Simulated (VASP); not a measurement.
Runs of VASP 6.6.1 on BaS. The structure is that of space group F-43m (No. 216), or close to it. The cells are those of the table. 

```tsv
task	level	spin	cell	k mesh	cutoff (eV)	smearing	grid for exact exchange (PRECFOCK)	share of exact exchange	screening parameter	gap on the mesh (eV)	pressure (GPa)
single point	HSE06	off	a = 4.963 Å, angles 60.0°, 2 atoms	4 × 4 × 4	520	fermi-dirac 0.02 eV	Normal	0.25	0.2079 1/Å	3.66	(a)
single point	PBE0	off	a = 4.977 Å, angles 60.0°, 2 atoms	4 × 4 × 4	520	gaussian 0.01 eV	Normal	0.25	-	4.36	(b)
relaxation of cell and atoms	r2SCAN	off	relaxed from a = 4.977 Å, angles 60.0°, 2 atoms	6 × 6 × 6	600	fermi-dirac 0.02 eV	-	-	-	3.06	0.0
single point	PBE	non-collinear, zero start, SOC	a = 4.977 Å, angles 60.0°, 2 atoms	6 × 6 × 6	520	gaussian 0.01 eV	-	-	-	-	0.3
```

Alike in all rows: potentials or basis VASP PAW PBE potentials, release 64 (Ba_sv, S).

Question: Fill in the values left out.

Answer: (a) 0.4; (b) 0.1.

Caveats: the structure was generated, so it needn't be the stable form of BaS; the PAW data sets were made with another functional, which shifts forces and pressure a little (at least some runs); spin-orbit coupling is left out, which moves the levels of the heavy elements (at least some runs).

A k mesh can miss the band edges, and rows without SOC leave out spin-orbit coupling on Ba.

Wall times with 2 atoms in the input: PBE single point with spin-orbit coupling, 98 s; r2SCAN cell relaxation, 2.6 min; PBE0 single point, 4.7 min; HSE06 single point, 5.4 min. They ran on one MPI rank of AMD EPYC 9R45 (Zen 5). Launch command of the longest: `mpirun -np 1 vasp_std > vasp.out`. This isn't a like-for-like benchmark. The hosts were shared with other jobs.
